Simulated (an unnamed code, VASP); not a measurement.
## One calculation of PbO2, two programs

INCAR

```
PREC = Accurate ; ENCUT = 600
EDIFF = 1E-6 ; ISMEAR = 0
SIGMA = 0.1 ; LREAL = False
LASPH = True ; NELM = 100
ALGO = Normal ; ISIF = 3
LWAVE = False ; LCHARG = False
GGA = PE ; IBRION = 2
NSW = 90 ; EDIFFG = -0.04
```

KPOINTS

```
regular mesh
0
Gamma
  6 6 6
```

POSCAR

```
PbO2
1.0
    1.7670598500      1.0202124800      5.7711932900
   -1.7670598500      1.0202124800      5.7711932900
    0.0000000000     -2.0404249600      5.7711932900
Pb O
1 2
Direct
    0.0000000000      0.0000000000      0.0000000000
    0.2500000000      0.2500000000      0.2500000000
    0.7500000000      0.7500000000      0.7500000000
```

Input for the unnamed code:

```yaml
crystal:
  lattice:
    - [1.76705985, 1.02021248, 5.77119329]
    - [-1.76705985, 1.02021248, 5.77119329]
    - [0.0, -2.04042496, 5.77119329]
  atoms:
    - { symbol: Pb, position: [0.0, 0.0, 0.0] }
    - { symbol: O, position: [0.25, 0.25, 0.25] }
    - { symbol: O, position: [0.75, 0.75, 0.75] }
basis:
  ecutwfc: 420
kpoints:
  mp_grid: { grid: [6, 6, 6] }
hamiltonian:
  xc: pbe
scf:
  occupations: { method: gaussian, width: 0.1 }
  lower_state_search: "off"
output:
  forces: true
  stress: true
  eigenvalues: true
relax:
  adjacent_minimum: "off"
  f_tol: 0.04
  max_steps: 70
  cell: { stress_tol: 0.4 }
```

Change from the starting cell: ordered vacancies on the cation sites of rock salt (R-3m, No. 166).

Alike in both runs: task relaxation of cell and atoms; functional PBE; k mesh 6 × 6 × 6; occupations gaussian, width 0.1 eV; no spin polarisation.

```csv
,VASP,unnamed code
version,VASP 6.6.1,unnamed code
potentials or method,"VASP PAW PBE potentials, release 64 (Pb_d, O), cutoff 600 eV","scalar-relativistic, plane waves, PAW"
valence electrons in the cell,26,26
```

|  | VASP | unnamed code | unnamed code less VASP |
| --- | --- | --- | --- |
| relaxed volume (Å³/atom) | 14.91 | 15.46 | +0.543 |
| relaxed cell length with the largest relative difference (Å) | 4.746 | 4.946 | +0.2005 |

Neither program's run includes spin-orbit coupling. Noted on VASP's run: the volume moved by over 15 %.

Time and hardware:

|  | unnamed code | VASP |
| --- | --- | --- |
| wall time | 28 s | not given |
| run on | 1 thread | 1 core |
| processor | Arm Neoverse V2 | Intel Xeon 6975P-C (Granite Rapids) |
| launch command | `dft run input.yaml --threads 1 --pin off --max-ram 2048MiB --backend cpu --events-out ev --progress --plain --runs-dir out` | `mpirun -np 1 vasp_std > vasp.out` |

Each run was timed once on a host shared with other jobs, which can slow it. The unnamed code's time covers its whole relaxation, of 15 steps. The unnamed code was a development build.
